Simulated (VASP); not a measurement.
# RaBr2 (P-3m1) in VASP: further runs

RaBr2 is run at these levels: PBE; tasks: single point, relaxation of shape and atoms at fixed volume.

Everything below comes from runs of VASP 6.6.1. Logs are shortened: lines on timing, memory, paths and dates and some standing lists are left out, and cuts for length are marked.

## (1) The cell of the first run

The structure is trigonal, space group P-3m1 (No. 164). The conventional cell has a = 5.030 Å, b = 5.030 Å, c = 8.114 Å, α = 90.00°, β = 90.00°, γ = 120.00°. Ra (site symmetry -3m) has 6 Br at 3.55 Å within 4.7 Å. Br (site symmetry 3m) has 3 Ra at 3.55 Å within 4.7 Å.

## (2) Single point, PBE

INCAR

```
ALGO = Normal
EDIFF = 1E-6
ENCUT = 520
GGA = PE
ISIF = 2
ISMEAR = 0
LASPH = True
LCHARG = True
LELF = True
LREAL = False
LVHAR = True
LWAVE = False
NBANDS = 19
NELM = 60
PREC = Accurate
SIGMA = 0.05
```

KPOINTS

```
k-points
0
Gamma
  4 4 4
```

POSCAR

```
RaBr2
1.0
    5.0298706133      0.0000000000      0.0000000000
   -2.5149353067      4.3559957289      0.0000000000
    0.0000000000      0.0000000000      8.1142252347
Ra Br
1 2
Direct
    0.0000000000      0.0000000000      0.0000000000
    0.3333333333      0.6666666667      0.2520000000
    0.6666666667      0.3333333333      0.7480000000
```

Potentials or basis: VASP PAW PBE potentials, release 64 (Ra_sv, Br).

Started as:

```sh
$ cat potpaw_PBE.64/Ra_sv/POTCAR potpaw_PBE.64/Br/POTCAR > POTCAR
$ mpirun -np 1 vasp_std > vasp.out
```

OUTCAR:

```text
EDIFF = 1E-6
   ENCUT = 520
   GGA = PE
   ISIF = 2
   ISMEAR = 0
   LASPH = True
   LREAL = False
   NELM = 60
   PREC = Accurate

 ion  position               nearest neighbor table
   1  0.000  0.000  0.000-
   2  0.333  0.667  0.252-
   3  0.667  0.333  0.748-

  LATTYP: Found a hexagonal cell.
 ALAT       =     5.0298706133
 C/A-ratio  =     1.6132075472

  Lattice vectors:

 A1 = (   5.0298706133,   0.0000000000,   0.0000000000)
 A2 = (  -2.5149353067,   4.3559957289,   0.0000000000)
 A3 = (   0.0000000000,   0.0000000000,   8.1142252347)

Analysis of symmetry for initial positions (statically):
=====================================================================
 Subroutine PRICEL returns:
 Original cell was already a primitive cell.

 Routine SETGRP: Setting up the symmetry group for a
 hexagonal supercell.

 Subroutine GETGRP returns: Found 12 space group operations
 (whereof 12 operations were pure point group operations)
 out of a pool of 24 trial point group operations.

The static configuration has the point symmetry D_3d.

Analysis of symmetry for dynamics (positions and initial velocities):
=====================================================================
 Subroutine PRICEL returns:
 Original cell was already a primitive cell.

 Routine SETGRP: Setting up the symmetry group for a
 hexagonal supercell.

 Subroutine GETGRP returns: Found 12 space group operations
 (whereof 12 operations were pure point group operations)
 out of a pool of 24 trial point group operations.

The dynamic configuration has the point symmetry D_3d.

 Subroutine INISYM returns: Found 12 space group operations
 (whereof 12 operations are pure point group operations),
 and found     1 'primitive' translations

----------------------------------------------------------------------------------------

                                     Primitive cell

  volume of cell :     177.7834

  direct lattice vectors                    reciprocal lattice vectors
     5.029870613  0.000000000  0.000000000     0.198812271  0.114784318  0.000000000
    -2.514935307  4.355995729  0.000000000     0.000000000  0.229568636  0.000000000
[... 65 lines left out ...]
 SYSTEM =  unknown system
   PREC   = accura    normal or accurate (medium, high low for compatibility)
   ISTART =      0    job   : 0-new  1-cont  2-samecut
   ICHARG =      2    charge: 1-file 2-atom 10-const
   ISPIN  =      1    spin polarized calculation?
   LNONCOLLINEAR =      F non collinear calculations
   LSORBIT =      F    spin-orbit coupling
   LASPH  =      T    aspherical Exc in radial PAW
   ENCUT  =  520.0 eV  38.22 Ry    6.18 a.u.   9.35  9.35 15.09*2*pi/ulx,y,z
   NELM   =     60;   NELMIN=  2; NELMDL= -5     # of ELM steps
   EDIFF  = 0.1E-05   stopping-criterion for ELM
   LREAL  =      F    real-space projection
   EDIFFG = 0.1E-04   stopping-criterion for IOM
   NSW    =      0    number of steps for IOM
   IBRION =     -1    ionic relax: 0-MD 1-quasi-New 2-CG
   NFREE  =      0    steps in history (QN), initial steepest desc. (CG)
   ISIF   =      2    stress and relaxation
   ISYM   =      2    0-nonsym 1-usesym 2-fastsym
   POTIM  = 0.5000    time-step for ionic-motion
   TEBEG  =    0.0;   TEEND  =   0.0 temperature during run
   PSTRESS=    0.0 pullay stress
   NELECT =      24.0000    total number of electrons
   NUPDOWN=      -1.0000    fix difference up-down
   EMIN   =  10.00;   EMAX   =-10.00  energy-range for DOS
[... 5 lines left out ...]
     AMIX     =   0.40;   BMIX     =  1.00
     AMIX_MAG =   1.60;   BMIX_MAG =  1.00
  volume/ion in A,a.u.               =      59.26       399.91
  Fermi-wavevector in a.u.,A,eV,Ry     =   0.839811  1.587012  9.595947  0.705282
  Thomas-Fermi vector in A             =   1.954090
   LORBIT       =      0    0 simple, 1 ext, 2 COOP (PROOUT), +10 PAW based schemes
   GGA     = PE    functional components
   LHFCALC =     F    Hartree Fock is set to
   AEXX    =    0.0000 exact exchange contribution
   IVDW    =     0    specifies the selected vdW correction
   LEPSILON=     F    determine dielectric tensor
   LRPA    =     F    only Hartree local field effects (RPA)
 non-spin polarized calculation
 Gauss-broadening in eV      SIGMA  =   0.05
  energy-cutoff  :      520.00
  volume of cell :      177.78
 maximum number of plane-waves:      4830
 NGX is ok and might be reduce to    40
   NGX = 19   NGY = 19   NGZ = 31

 number of electron      23.9999999 magnetization

 Free energy of the ion-electron system (eV)
  ---------------------------------------------------
  ext. energy  EPLUGINS =         0.00000000
  ---------------------------------------------------
  free energy    TOTEN  =       -10.54596716 eV

  energy without entropy =      -10.54596716  energy(sigma->0) =      -10.54596716

 E-fermi :  -2.0465     XC(G=0):  -6.2550

 val. band max:       -2.3291253789   @ k =   0.0000   0.0000   0.0000
 cond. band min:       1.5574992795   @ k =   0.0000   0.0000   0.0000
 fundamental gap:      3.8866246584
 Fermi energy:        -2.0465143978

 k-point     1 :       0.0000    0.0000    0.0000
  band No.  band energies     occupation
      1     -30.4605      2.00000
      2     -14.5089      2.00000
      3     -14.4495      2.00000
      4     -12.0686      2.00000
      5     -12.0686      2.00000
      6     -11.9318      2.00000
[... 263 lines left out ...]
      6     -12.0547      2.00000
[... 11 lines left out ...]
     18       5.0579      0.00000
     19       5.7126      0.00000

------------------------ aborting loop because EDIFF is reached ----------------------------------------

  FORCE on cell =-STRESS in cart. coord.  units (eV):
  Direction    XX          YY          ZZ          XY          YZ          ZX
  --------------------------------------------------------------------------------------
  -------------------------------------------------------------------------------------
  Total       -1.6981448     -1.6981448     -3.8040143      0.0000000      0.0000000      0.0000000
  in kB      -15.3036132    -15.3036132    -34.2816257      0.0000000      0.0000000      0.0000000
  external PRESSURE =     -21.6296174 kB  Pullay stress =       0.0000000 kB

 VOLUME and BASIS-vectors are now :
 -----------------------------------------------------------------------------
  energy-cutoff  :      520.00
  volume of cell :      177.78
      direct lattice vectors                 reciprocal lattice vectors
     5.029870613  0.000000000  0.000000000     0.198812271  0.114784318  0.000000000
    -2.514935307  4.355995729  0.000000000     0.000000000  0.229568636  0.000000000
     0.000000000  0.000000000  8.114225235     0.000000000  0.000000000  0.123240355

 POSITION                                       TOTAL-FORCE (eV/Angst)
 -----------------------------------------------------------------------------------
      0.00000      0.00000      0.00000        -0.000000      0.000000      0.000000
     -0.00000      2.90400      2.04478         0.000000      0.000000     -0.912793
      2.51494      1.45200      6.06944        -0.000000      0.000000      0.912793
 -----------------------------------------------------------------------------------
    total drift:                               -0.000000      0.000000      0.000000

  FREE ENERGIE OF THE ION-ELECTRON SYSTEM (eV)
  ---------------------------------------------------
  free  energy   TOTEN  =       -10.5459671584 eV

  energy  without entropy=      -10.5459671584  energy(sigma->0) =      -10.54596716
```

OSZICAR:

```text
N       E                     dE             d eps       ncg     rms          rms(c)
DAV:   1     0.186181537643E+03    0.18618E+03   -0.87036E+03   494   0.994E+02
DAV:   2     0.118083992058E+02   -0.17437E+03   -0.16864E+03   718   0.206E+02
DAV:   3    -0.104097325587E+02   -0.22218E+02   -0.22158E+02   593   0.787E+01
DAV:   4    -0.109798401638E+02   -0.57011E+00   -0.56975E+00   852   0.149E+01
DAV:   5    -0.109838891405E+02   -0.40490E-02   -0.40483E-02   651   0.103E+00    0.623E+00
DAV:   6    -0.105402403695E+02    0.44365E+00   -0.81523E-01   651   0.339E+00    0.411E+00
DAV:   7    -0.105270415852E+02    0.13199E-01   -0.40403E-01   674   0.254E+00    0.263E+00
DAV:   8    -0.105460481998E+02   -0.19007E-01   -0.48860E-02   600   0.119E+00    0.495E-01
DAV:   9    -0.105449662773E+02    0.10819E-02   -0.26642E-03   638   0.292E-01    0.551E-01
DAV:  10    -0.105458576372E+02   -0.89136E-03   -0.12636E-03   542   0.188E-01    0.857E-02
DAV:  11    -0.105458821431E+02   -0.24506E-04   -0.20127E-04   664   0.614E-02    0.419E-02
DAV:  12    -0.105459621658E+02   -0.80023E-04   -0.10710E-04   527   0.541E-02    0.765E-02
DAV:  13    -0.105459653568E+02   -0.31910E-05   -0.43912E-06   675   0.114E-02    0.332E-02
DAV:  14    -0.105459671215E+02   -0.17648E-05   -0.42454E-06   527   0.106E-02    0.313E-03
DAV:  15    -0.105459671584E+02   -0.36873E-07   -0.18897E-07   551   0.235E-03
   1 F= -.10545967E+02 E0= -.10545967E+02  d E =-.611273E-17
```

stdout:

```text
POSCAR found type information on POSCAR RaBr
 POSCAR found :  2 types and       3 ions
 scaLAPACK will be used
 LDA part: xc-table for (Slater+PW92), standard interpolation
 POSCAR, INCAR and KPOINTS ok, starting setup
 FFT: planning ... GRIDC
 FFT: planning ... GRID_SOFT
 FFT: planning ... GRID
 WAVECAR not read
 entering main loop
```

Run time: 30 s. Hardware: 1 thread of Intel Xeon 6975P-C (Granite Rapids), shared host; peak memory 0.32 GiB.

What came out:

```yaml
Free_energy: -10.5460 eV
Pressure: -2.2 GPa
Largest_force: 0.913 eV/Å
Band_gap_on_the_k_mesh: 3.89 eV
```

Forces in eV/Å, atoms in the order of the input:
```
Ra   0.000  0.000  0.000
Br   0.000  0.000 -0.913
Br   0.000  0.000  0.913
```

Stress tensor (GPa, compression positive):
```
-1.53  0.00  0.00
 0.00 -1.53  0.00
 0.00  0.00 -3.43
```

Caveat: spin-orbit coupling is left out, which moves the levels of the heavy elements; this functional lacks dispersion, which binds layers or chains, so the pressure and a relaxed spacing across them are unreliable. A k mesh can miss the band edges.

## (3) Single point, PBE

This run uses another cell than the first one, of 59.50 Å³/atom.

INCAR

```
PREC = Accurate
ENCUT = 520
EDIFF = 1E-6
ISMEAR = 0
SIGMA = 0.05
LREAL = F
LASPH = T
NELM = 60
ALGO = Fast
ISIF = 2
LWAVE = F
LCHARG = F
GGA = PE
NBANDS = 19
```

KPOINTS

```
regular mesh
0
Gamma
  6 6 4
```

POSCAR

```
RaBr2
1.0
    5.1354640622      0.0000000000      0.0000000000
   -2.5677320311      4.4474423381      0.0000000000
    0.0000000000      0.0000000000      7.8151084633
Ra Br
1 2
Direct
    0.0000000000      0.0000000000      0.0000000000
    0.3333333333      0.6666666667      0.1971764170
    0.6666666667      0.3333333333      0.8028235830
```

Potentials or basis: VASP PAW PBE potentials, release 64 (Ra_sv, Br).

Started as:

```sh
$ cat potpaw_PBE.64/Ra_sv/POTCAR potpaw_PBE.64/Br/POTCAR > POTCAR
$ mpirun -np 1 vasp_std > vasp.out
```

OUTCAR:

```text
PREC = Accurate
   ENCUT = 520
   EDIFF = 1E-6
   ISMEAR = 0
   LREAL = F
   LASPH = T
   NELM = 60
   ISIF = 2
   GGA = PE

 ion  position               nearest neighbor table
   1  0.000  0.000  0.000-
   2  0.333  0.667  0.197-
   3  0.667  0.333  0.803-

  LATTYP: Found a hexagonal cell.
 ALAT       =     5.1354640622
 C/A-ratio  =     1.5217920657

[... 716 lines left out ...]
     19       5.8559      0.00000

------------------------ aborting loop because EDIFF is reached ----------------------------------------

  FORCE on cell =-STRESS in cart. coord.  units (eV):
  Direction    XX          YY          ZZ          XY          YZ          ZX
  --------------------------------------------------------------------------------------
  -------------------------------------------------------------------------------------
  Total       -0.0752722     -0.0752722     -0.0703488     -0.0000000      0.0000000      0.0000000
  in kB       -0.6756479     -0.6756479     -0.6314550     -0.0000000      0.0000000      0.0000000
  external PRESSURE =      -0.6609169 kB  Pullay stress =       0.0000000 kB

 VOLUME and BASIS-vectors are now :
 -----------------------------------------------------------------------------
  energy-cutoff  :      520.00
  volume of cell :      178.49
      direct lattice vectors                 reciprocal lattice vectors
     5.135464062  0.000000000  0.000000000     0.194724369  0.112424167  0.000000000
    -2.567732031  4.447442338  0.000000000     0.000000000  0.224848334  0.000000000
     0.000000000  0.000000000  7.815108463     0.000000000  0.000000000  0.127957277

 POSITION                                       TOTAL-FORCE (eV/Angst)
 -----------------------------------------------------------------------------------
      0.00000      0.00000      0.00000         0.000000      0.000000      0.000000
     -0.00000      2.96496      1.54096         0.000000     -0.000000     -0.005233
      2.56773      1.48248      6.27415        -0.000000      0.000000      0.005233
 -----------------------------------------------------------------------------------
    total drift:                               -0.000000      0.000000     -0.000000

  FREE ENERGIE OF THE ION-ELECTRON SYSTEM (eV)
  ---------------------------------------------------
  free  energy   TOTEN  =       -10.9669213378 eV

  energy  without entropy=      -10.9669213378  energy(sigma->0) =      -10.96692134
```

OSZICAR:

```text
N       E                     dE             d eps       ncg     rms          rms(c)
DAV:   1     0.194287982968E+03    0.19429E+03   -0.88394E+03   912   0.100E+03
DAV:   2     0.125288313779E+02   -0.18176E+03   -0.17531E+03  1347   0.204E+02
DAV:   3    -0.107165054596E+02   -0.23245E+02   -0.23192E+02  1114   0.810E+01
DAV:   4    -0.113011411932E+02   -0.58464E+00   -0.58419E+00  1493   0.150E+01
DAV:   5    -0.113116389917E+02   -0.10498E-01   -0.10497E-01  1395   0.132E+00    0.922E+00
RMM:   6    -0.109654261500E+02    0.34621E+00   -0.54181E-01  1006   0.269E+00    0.570E+00
RMM:   7    -0.109672175742E+02   -0.17914E-02   -0.78136E-01  1169   0.315E+00    0.165E+00
RMM:   8    -0.109656559728E+02    0.15616E-02   -0.64985E-02  1048   0.132E+00    0.565E-01
RMM:   9    -0.109661454626E+02   -0.48949E-03   -0.43089E-03  1207   0.398E-01    0.358E-01
RMM:  10    -0.109671002319E+02   -0.95477E-03   -0.24274E-03  1204   0.267E-01    0.165E-01
RMM:  11    -0.109668928466E+02    0.20739E-03   -0.74953E-04  1302   0.131E-01    0.429E-02
RMM:  12    -0.109669202545E+02   -0.27408E-04   -0.25279E-04  1293   0.754E-02    0.421E-02
RMM:  13    -0.109669195440E+02    0.71042E-06   -0.71848E-05  1394   0.399E-02    0.353E-02
RMM:  14    -0.109669217167E+02   -0.21727E-05   -0.20966E-05  1389   0.177E-02    0.252E-02
RMM:  15    -0.109669213378E+02    0.37895E-06   -0.52446E-06  1124   0.108E-02
   1 F= -.10966921E+02 E0= -.10966921E+02  d E =-.246384E-14
```

Run time: 62 s. Hardware: 1 thread of Intel Xeon 6975P-C (Granite Rapids), shared host; peak memory 0.36 GiB.

What came out:

- Free energy: -10.9669 eV
- Pressure: -0.1 GPa
- Largest force: 0.005 eV/Å
- Band gap on the k mesh: 4.39 eV (least direct gap 4.41 eV)

Forces on the atoms (eV/Å):
```
Ra   0.000  0.000  0.000
Br   0.000  0.000 -0.005
Br   0.000  0.000  0.005
```

Caveat: spin-orbit coupling is left out, which moves the levels of the heavy elements; this functional lacks dispersion, which binds layers or chains, so the pressure and a relaxed spacing across them are unreliable. A k mesh can miss the band edges.

(Continued in part 2 of 2.)
